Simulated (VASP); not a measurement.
# W (P6_3/mmc) in VASP: notebook

The runs below take W through single point, with PBE.

Program: VASP 6.6.1. These are calculated values, not measurements. Logs are shortened: lines on timing, memory, paths and dates and some standing lists are left out, and cuts for length are marked.

**1. The cell of the first run**

It takes space group P6_3/mmc (No. 194, hexagonal). The conventional cell has a = 2.749 Å, b = 2.749 Å, c = 9.684 Å, α = 90.00°, β = 90.00°, γ = 120.00°. W (site symmetry -3m) has 12 W at 2.75 to 2.89 Å within 3.6 Å. Within 3.6 Å of W (site symmetry -6m2) lie 12 W at 2.75 to 2.89 Å.

This isn't the form of W at room conditions, which is bcc.

**2. Single point, PBE (15.84 Å³/atom)**

File INCAR:

```
ALGO = Normal
EDIFF = 1E-6
ENCUT = 520
GGA = PE
ISIF = 2
ISMEAR = -1
LASPH = True
LCHARG = False
LREAL = False
LWAVE = False
NBANDS = 36
NELM = 60
PREC = Accurate
SIGMA = 0.1
```

File KPOINTS:

```
k-points
0
Gamma
  15 15 4
```

File POSCAR:

```
W
1.0
    2.7485222002      0.0000000000      0.0000000000
   -1.3742611001      2.3802900482      0.0000000000
    0.0000000000      0.0000000000      9.6838911178
W
4
Direct
    0.0000000000      0.0000000000      1.0000000000
    0.0000000000      0.0000000000      0.5000000000
    0.3333333333      0.6666666667      0.2500000000
    0.6666666667      0.3333333333      0.7500000000
```

Potentials or basis: VASP PAW PBE potentials, release 64 (W_sv).

Command:

```console
cat potpaw_PBE.64/W_sv/POTCAR > POTCAR
mpirun -np 1 vasp_std > vasp.out
```

OUTCAR:

```text
EDIFF = 1E-6
   ENCUT = 520
   GGA = PE
   ISIF = 2
   ISMEAR = -1
   LASPH = True
   LREAL = False
   NELM = 60
   PREC = Accurate

 ion  position               nearest neighbor table
   1  0.000  0.000  0.000-   3 2.89   4 2.89   3 2.89   4 2.89   4 2.89   3 2.89
   2  0.000  0.000  0.500-   3 2.89   4 2.89   3 2.89   4 2.89   4 2.89   3 2.89
   3  0.333  0.667  0.250-   1 2.89   2 2.89   1 2.89   2 2.89   1 2.89   2 2.89
   4  0.667  0.333  0.750-   1 2.89   2 2.89   1 2.89   2 2.89   1 2.89   2 2.89

  LATTYP: Found a hexagonal cell.
 ALAT       =     2.7485222002
 C/A-ratio  =     3.5233083135

  Lattice vectors:

 A1 = (   2.7485222002,   0.0000000000,   0.0000000000)
 A2 = (  -1.3742611001,   2.3802900482,   0.0000000000)
 A3 = (   0.0000000000,   0.0000000000,   9.6838911178)

Analysis of symmetry for initial positions (statically):
=====================================================================
 Subroutine PRICEL returns:
 Original cell was already a primitive cell.

 Routine SETGRP: Setting up the symmetry group for a
 hexagonal supercell.

 Subroutine GETGRP returns: Found 24 space group operations
 (whereof 12 operations were pure point group operations)
 out of a pool of 24 trial point group operations.

The static configuration has the point symmetry D_3d.
 The point group associated with its full space group is D_6h.

Analysis of symmetry for dynamics (positions and initial velocities):
=====================================================================
 Subroutine PRICEL returns:
 Original cell was already a primitive cell.

 Routine SETGRP: Setting up the symmetry group for a
 hexagonal supercell.

 Subroutine GETGRP returns: Found 24 space group operations
 (whereof 12 operations were pure point group operations)
 out of a pool of 24 trial point group operations.

The dynamic configuration has the point symmetry D_3d.
 The point group associated with its full space group is D_6h.

 Subroutine INISYM returns: Found 24 space group operations
 (whereof 12 operations are pure point group operations),
 and found     1 'primitive' translations

----------------------------------------------------------------------------------------

                                     Primitive cell

  volume of cell :      63.3547

  direct lattice vectors                    reciprocal lattice vectors
     2.748522200  0.000000000  0.000000000     0.363831880  0.210058434  0.000000000
    -1.374261100  2.380290048  0.000000000     0.000000000  0.420116868  0.000000000
     0.000000000  0.000000000  9.683891118     0.000000000  0.000000000  0.103264275

  length of vectors
     2.748522200  2.748522200  9.683891118     0.420116868  0.420116868  0.103264275

  position of ions in fractional coordinates (direct lattice)
     0.000000000  0.000000000  0.000000000
     0.000000000  0.000000000  0.500000000
     0.333333333  0.666666667  0.250000000
     0.666666667  0.333333333  0.750000000

  ion indices of the primitive-cell ions
   primitive index   ion index
                 1           1
                 2           2
                 3           3
                 4           4

----------------------------------------------------------------------------------------

 KPOINTS: k-points

Automatic generation of k-mesh.
 Grid dimensions read from file:
 generate k-points for:   15   15    4

 Generating k-lattice:

  Cartesian coordinates                     Fractional coordinates (reciprocal lattice)
     0.024255459  0.014003896  0.000000000     0.066666667  0.000000000  0.000000000
     0.000000000  0.028007791  0.000000000     0.000000000  0.066666667  0.000000000
     0.000000000  0.000000000  0.025816069     0.000000000  0.000000000  0.250000000

  Length of vectors
     0.028007791  0.028007791  0.025816069

  Shift w.r.t. Gamma in fractional coordinates (k-lattice)
     0.000000000  0.000000000  0.000000000

 Subroutine IBZKPT returns following result:
 ===========================================

 Found     81 irreducible k-points:

 Following reciprocal coordinates:
            Coordinates               Weight
  0.000000  0.000000  0.000000      1.000000
  0.066667  0.000000  0.000000      6.000000
  0.133333 -0.000000  0.000000      6.000000
  0.200000 -0.000000  0.000000      6.000000
  0.266667 -0.000000  0.000000      6.000000
  0.333333  0.000000  0.000000      6.000000
[... 16 lines left out ...]
  0.333333  0.200000  0.000000     12.000000
  0.400000  0.200000  0.000000      6.000000
 [... further k-points ...]
   k-points           NKPTS =     81   k-points in BZ     NKDIM =     81   number of bands    NBANDS=     36
   number of dos      NEDOS =    301   number of ions     NIONS =      4
   total plane-waves  NPLWV =  28800
   dimension x,y,z NGX =    20 NGY =   20 NGZ =   72
   dimension x,y,z NGXF=    40 NGYF=   40 NGZF=  144
   ions per type =               4
   NGX,Y,Z   is equivalent  to a cutoff of  12.10, 12.10, 12.36 a.u.
   NGXF,Y,Z  is equivalent  to a cutoff of  24.19, 24.19, 24.72 a.u.
 SYSTEM =  unknown system
   PREC   = accura    normal or accurate (medium, high low for compatibility)
   ISTART =      0    job   : 0-new  1-cont  2-samecut
   ICHARG =      2    charge: 1-file 2-atom 10-const
   ISPIN  =      1    spin polarized calculation?
   LNONCOLLINEAR =      F non collinear calculations
   LSORBIT =      F    spin-orbit coupling
   LASPH  =      T    aspherical Exc in radial PAW
   ENCUT  =  520.0 eV  38.22 Ry    6.18 a.u.   5.11  5.11 18.01*2*pi/ulx,y,z
   NELM   =     60;   NELMIN=  2; NELMDL= -5     # of ELM steps
   EDIFF  = 0.1E-05   stopping-criterion for ELM
   LREAL  =      F    real-space projection
   EDIFFG = 0.1E-04   stopping-criterion for IOM
   NSW    =      0    number of steps for IOM
   IBRION =     -1    ionic relax: 0-MD 1-quasi-New 2-CG
   NFREE  =      0    steps in history (QN), initial steepest desc. (CG)
   ISIF   =      2    stress and relaxation
   ISYM   =      2    0-nonsym 1-usesym 2-fastsym
   POTIM  = 0.5000    time-step for ionic-motion
   TEBEG  =    0.0;   TEEND  =   0.0 temperature during run
   PSTRESS=    0.0 pullay stress
   NELECT =      56.0000    total number of electrons
   NUPDOWN=      -1.0000    fix difference up-down
   EMIN   =  10.00;   EMAX   =-10.00  energy-range for DOS
   EFERMI =   0.00;   METHOD = LEGACY
   ISMEAR =    -1;   SIGMA  =   0.10  broadening in eV -4-tet -1-fermi 0-gaus
   EFERMI_NEDOS =   21; number of points for ismear=-14 and -15
   IALGO  =     38    algorithm
   IMIX   =      4    mixing-type and parameters
     AMIX     =   0.40;   BMIX     =  1.00
     AMIX_MAG =   1.60;   BMIX_MAG =  1.00
  volume/ion in A,a.u.               =      15.84       106.88
  Fermi-wavevector in a.u.,A,eV,Ry     =   1.571127  2.968999 33.585146  2.468439
  Thomas-Fermi vector in A             =   2.672757
   LORBIT       =      0    0 simple, 1 ext, 2 COOP (PROOUT), +10 PAW based schemes
   GGA     = PE    functional components
   LHFCALC =     F    Hartree Fock is set to
   AEXX    =    0.0000 exact exchange contribution
   IVDW    =     0    specifies the selected vdW correction
   LEPSILON=     F    determine dielectric tensor
   LRPA    =     F    only Hartree local field effects (RPA)
 non-spin polarized calculation
  energy-cutoff  :      520.00
  volume of cell :       63.35
 maximum number of plane-waves:      1726
   NGX = 11   NGY = 11   NGZ = 37

 number of electron      55.9999994 magnetization

 Free energy of the ion-electron system (eV)
  ---------------------------------------------------
  ext. energy  EPLUGINS =         0.00000000
  ---------------------------------------------------
  free energy    TOTEN  =       -49.85203546 eV

  energy without entropy =      -49.72363327  energy(sigma->0) =      -49.78783436

 E-fermi :  11.0887     XC(G=0): -13.6284

 val. band max:       11.0827439421   @ k =   0.0000   0.0000   0.0000
 cond. band min:      11.0903725025   @ k =   0.2000   0.1333   0.0000
 fundamental gap:      0.0076285604
 Fermi energy:        11.0886580067

 k-point     1 :       0.0000    0.0000    0.0000
  band No.  band energies     occupation
      1     -62.6258      2.00000
      2     -62.5936      2.00000
      3     -62.5648      2.00000
      4     -62.5323      2.00000
      5     -27.4387      2.00000
      6     -26.9360      2.00000
[... 28 lines left out ...]
     35      14.1942      0.00000
     36      14.1944      0.00000

 k-point     2 :       0.0667    0.0000    0.0000
  band No.  band energies     occupation
      1     -62.6200      2.00000
      2     -62.5886      2.00000
      3     -62.5598      2.00000
      4     -62.5282      2.00000
      5     -27.4208      2.00000
      6     -26.9325      2.00000
[... 28 lines left out ...]
     35      14.2459      0.00000
     36      14.2960      0.00000

 k-point     3 :       0.1333   -0.0000    0.0000
  band No.  band energies     occupation
      1     -62.6038      2.00000
      2     -62.5748      2.00000
      3     -62.5460      2.00000
      4     -62.5167      2.00000
      5     -27.3690      2.00000
      6     -26.9275      2.00000
[... 28 lines left out ...]
     35      14.2668      0.00000
     36      14.4692      0.00000
[... 742 lines left out ...]
 k-point    23 :       0.3333    0.2000    0.0000
  band No.  band energies     occupation
      1     -62.4789      2.00000
      2     -62.4746      2.00000
      3     -62.4456      2.00000
      4     -62.4413      2.00000
      5     -27.3580      2.00000
      6     -27.3189      2.00000
[... 28 lines left out ...]
     35      16.0442      0.00000
     36      16.1276      0.00000

 k-point    24 :       0.4000    0.2000    0.0000
  band No.  band energies     occupation
      1     -62.4732      2.00000
      2     -62.4706      2.00000
      3     -62.4416      2.00000
      4     -62.4390      2.00000
      5     -27.3852      2.00000
      6     -27.3393      2.00000
[... 28 lines left out ...]
     35      15.8760      0.00000
     36      16.0555      0.00000

 [... further k-points ...]

------------------------ aborting loop because EDIFF is reached ----------------------------------------

  FORCE on cell =-STRESS in cart. coord.  units (eV):
  Direction    XX          YY          ZZ          XY          YZ          ZX
  --------------------------------------------------------------------------------------
  -------------------------------------------------------------------------------------
  Total        5.5703873      5.5703873      4.4068056      0.0000000      0.0000000      0.0000000
  in kB      140.8694919    140.8694919    111.4436812      0.0000000      0.0000000      0.0000000
  external PRESSURE =     131.0608883 kB  Pullay stress =       0.0000000 kB

 VOLUME and BASIS-vectors are now :
 -----------------------------------------------------------------------------
  energy-cutoff  :      520.00
  volume of cell :       63.35
      direct lattice vectors                 reciprocal lattice vectors
     2.748522200  0.000000000  0.000000000     0.363831880  0.210058434  0.000000000
    -1.374261100  2.380290048  0.000000000     0.000000000  0.420116868  0.000000000
     0.000000000  0.000000000  9.683891118     0.000000000  0.000000000  0.103264275

 POSITION                                       TOTAL-FORCE (eV/Angst)
 -----------------------------------------------------------------------------------
      0.00000      0.00000      0.00000        -0.000000      0.000000     -0.000000
      0.00000      0.00000      4.84195        -0.000000      0.000000     -0.000000
     -0.00000      1.58686      2.42097         0.000000      0.000000      0.000000
      1.37426      0.79343      7.26292         0.000000     -0.000000     -0.000000
 -----------------------------------------------------------------------------------
    total drift:                                0.000000     -0.000000      0.000000

  FREE ENERGIE OF THE ION-ELECTRON SYSTEM (eV)
  ---------------------------------------------------
  free  energy   TOTEN  =       -49.8520354571 eV

  energy  without entropy=      -49.7236332700  energy(sigma->0) =      -49.78783436
```

Run time: 85 s. Hardware: 1 thread of Oxide Virtual Turin-like, shared host; peak memory 0.23 GiB.

Results:

```
Free energy            : -49.8520 eV
Pressure               : 13.1 GPa
Band gap on the k mesh : zero (bands 28 and 29 overlap by 2.14 eV)
```

Stress tensor (GPa, compression positive):
```
14.09  0.00  0.00
 0.00 14.09  0.00
 0.00  0.00 11.14
```

Caveat: the cell stands under pressure; spin-orbit coupling is left out, which moves the levels of the heavy elements.

[end of part 1 of 2]
